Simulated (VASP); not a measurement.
Set up this calculation in VASP 6.6.1, as the native input.

* Task: single point
* Functional: PBE
* Potentials or basis: VASP PAW PBE potentials, release 64 (Si)
* Cutoff: 400 eV
* k mesh: 2 × 2 × 2
* Occupations: gaussian, width 0.02 eV
* Spin: no spin polarisation
* Dipole correction: no
* Further INCAR settings: ALGO = Normal; EDIFF = 1e-06; NBANDS = 48

The structure of Si (a cell with a defect) lies in POSCAR:

```
Si
1.0
    0.0000000000      5.4300000000      5.4300000000
    5.4300000000      0.0000000000      5.4300000000
    5.4300000000      5.4300000000      0.0000000000
Si
17
Direct
    0.0052807551      0.0046273481     -0.0193886740
    0.1264368324      0.1257419890      0.1166394107
   -0.0156843462     -0.0163453039      0.4885548803
    0.1085483425      0.1078995396      0.6127873849
    0.0077849908      0.4974317680      0.0023593923
    0.1403906077      0.6169931860      0.1218769797
    0.0052769797      0.4757287293      0.5095112339
    0.1264204420      0.6117360958      0.6306651934
    0.4981202578      0.0071060773      0.0023570902
    0.6176464088      0.1397272560      0.1218815838
    0.4763754144      0.0046232965      0.5095126151
    0.6124000000      0.1257342541      0.6306755064
    0.5095651934      0.5088953959      0.0137957643
    0.6342702578      0.6335997238      0.1385288214
    0.4981141805      0.4974219153      0.5120418048
    0.6176442910      0.6169936464      0.6446240331
    0.8513293738      0.8506875691      0.3555638122
```

The input as run:

INCAR

```
SYSTEM = Si
ALGO     = Normal         ! electronic algorithm
EDIFF    = 1E-6           ! SCF threshold, eV
ENCUT    = 400            ! plane-wave cutoff, eV
GGA      = PE             ! functional
GGA_COMPAT= .False.      
ISIF     = 2              ! what is computed and relaxed
ISMEAR   = 0              ! smearing method
LASPH    = .True.         ! aspherical terms in the spheres
LCHARG   = .False.        ! write CHGCAR
LREAL    = .False.        ! projectors in reciprocal space
LWAVE    = .False.        ! write WAVECAR
NBANDS   = 48             ! bands
NELM     = 120            ! most SCF steps
PREC     = Accurate       ! precision mode
SIGMA    = 0.02           ! smearing width, eV
```

KPOINTS

```
k-points
0
Gamma
  2 2 2
  0 0 0
```

Potentials or basis: VASP PAW PBE potentials, release 64 (Si).

Command:

```console
$ cat potpaw_PBE.64/Si/POTCAR > POTCAR
$ mpirun -np 1 vasp_std > vasp.out
```

Results of the run:

```json
{
  "Pressure": "4.9 GPa",
  "Largest force": "0.454 eV/Å",
  "Band gap on the k mesh": "zero (bands 34 and 35 overlap by 0.12 eV)"
}
```

Caveat: the k points lie up to 0.50 Å⁻¹ apart.

Run time: 81 s on 1 thread of Intel Xeon 8481C (shared host), peak memory 0.34 GiB.
